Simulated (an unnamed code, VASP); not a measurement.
## One calculation of Zr, two programs

Contents of INCAR:

```
ALGO     = Normal         # electronic algorithm
EDIFF    = 1E-6           # SCF threshold, eV
ENCUT    = 500            # plane-wave cutoff, eV
GGA      = CA             # functional
GGA_COMPAT= F            
ISIF     = 2              # what is computed and relaxed
ISMEAR   = -1             # smearing method
LASPH    = T              # aspherical terms in the spheres
LCHARG   = T              # write CHGCAR
LMAXMIX  = 4              # l up to which the mixer works
LORBIT   = 11             # projections on sites
LORBMOM  = T            
LREAL    = F              # projectors in reciprocal space
LSORBIT  = T              # spin-orbit coupling
LVHAR    = T            
LWAVE    = F              # write WAVECAR
MAGMOM   = 0 0 0          # initial moments
NBANDS   = 23             # bands
NELM     = 200            # most SCF steps
PREC     = Accurate       # precision mode
SIGMA    = 0.1            # smearing width, eV
```

Contents of KPOINTS:

```
k-points
0
Gamma
  12 12 12
```

Contents of POSCAR:

```
Zr
1.0
    0.0000000000      2.2090893081      2.2090893081
    2.2090893081      0.0000000000      2.2090893081
    2.2090893081      2.2090893081      0.0000000000
Zr
1
Direct
    0.0000000000      0.0000000000      0.0000000000
```

Input for the unnamed code:

```yaml
crystal:
  lattice:
    - [0.0, 2.2090893081, 2.2090893081]
    - [2.2090893081, 0.0, 2.2090893081]
    - [2.2090893081, 2.2090893081, 0.0]
  atoms:
    - { symbol: Zr, position: [0.0, 0.0, 0.0] }
hamiltonian:
  xc: lda
  pseudopotentials:
    kind: paw_fr
    paw:
      Zr: "pseudopotentials/Zr.paw"
basis:
  ecutwfc: 420
  fft_grid_basis: typed
kpoints:
  mp_grid: { grid: [12, 12, 12], shift: [0, 0, 0] }
magnetization:
  noncollinear: true
  spin_orbit: true
scf:
  occupations: { method: fermi_dirac, width: 0.1 }
output:
  write_density: true
  write_potential: true
  elf: true
  volumetric_format: npy
```

Alike in both runs: task single point; functional LDA; k mesh 12 × 12 × 12; occupations fermi-dirac, width 0.1 eV; non-collinear spin, spin-orbit coupling.

```csv
,VASP,unnamed code
version,VASP 6.6.1,unnamed code
potentials or method,"VASP PAW LDA potentials, release 64 (Zr_sv), cutoff 500 eV","plane waves (420 eV) with PAW, fully relativistic with spin-orbit coupling"
valence electrons in the cell,12,12
```

|  | VASP | unnamed code | unnamed code less VASP |
| --- | --- | --- | --- |
| net moment per atom (μB) | 0.00 | 0.00 | 0.000 |

LDA's correlation is that of Perdew and Zunger in VASP and of Perdew and Wang (1992) in the unnamed code.

Time and hardware:

|  | unnamed code | VASP |
| --- | --- | --- |
| wall time | 4.5 s | not given |
| run on | 2 threads | 1 core |
| processor | Arm Neoverse V1 | Intel Xeon 8259CL |
| launch command | not recorded | `mpirun -np 1 vasp_ncl > vasp.out` |

Each run was timed once on a host shared with other jobs, which can slow it. A run may also have computed things that aren't shown. The unnamed code was a development build.
